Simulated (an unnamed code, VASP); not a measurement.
Two plane-wave programs on SbMo2

```
CELL_PARAMETERS angstrom
5.05928 0.00000 0.00000
0.00000 5.05928 0.00000
0.00000 0.00000 5.05928
ATOMIC_POSITIONS crystal
Sb 0.00000 0.00000 0.00000
Sb 0.50000 0.50000 0.50000
Mo 0.25000 0.25000 0.25000
Mo 0.25000 0.75000 0.75000
Mo 0.75000 0.75000 0.25000
Mo 0.75000 0.25000 0.75000
```

Alike in both runs: task relaxation of cell and atoms; functional PBE; k mesh 4 × 4 × 4; occupations gaussian, width 0.1 eV; no spin polarisation.

|  | VASP | unnamed code |
| --- | --- | --- |
| version | VASP 6.6.1 | unnamed code |
| potentials or method | VASP PAW PBE potentials, release 64 (Sb, Mo_sv) | scalar-relativistic, plane waves, PAW |
| plane-wave cutoff (eV) | 500 | 420 |
| valence electrons in the cell | 66 | 86 |

```tsv
	VASP	unnamed code	unnamed code less VASP
gap on the k mesh at the Fermi level, each at its own relaxed structure (eV)	none	none	-
relaxed volume (Å³/atom)	31.36	31.59	+0.225
relaxed length of the cell vector where the two differ most in proportion (Å)	5.730	5.744	+0.0137
```

A gap of «none» marks a metal or a gap that the smearing closes. VASP's potentials hold 66 valence electrons a cell and the unnamed code's 86, so a difference there can come from the potentials and not from the codes.

Neither program's run includes spin-orbit coupling. Noted on VASP's run: the volume moved by over 15 %.

Run times:

- unnamed code: 49 s of wall time on 1 thread of an AMD EPYC 7R43 (Zen 3), started by `dft run input.yaml --threads 1 --pin off --max-ram 2560MiB --backend cpu --events-out ev --progress --plain --runs-dir out`.

Each run was timed once on a shared host, so it is rough. The unnamed code's time covers its whole relaxation, of 8 steps. The unnamed code was a development build.
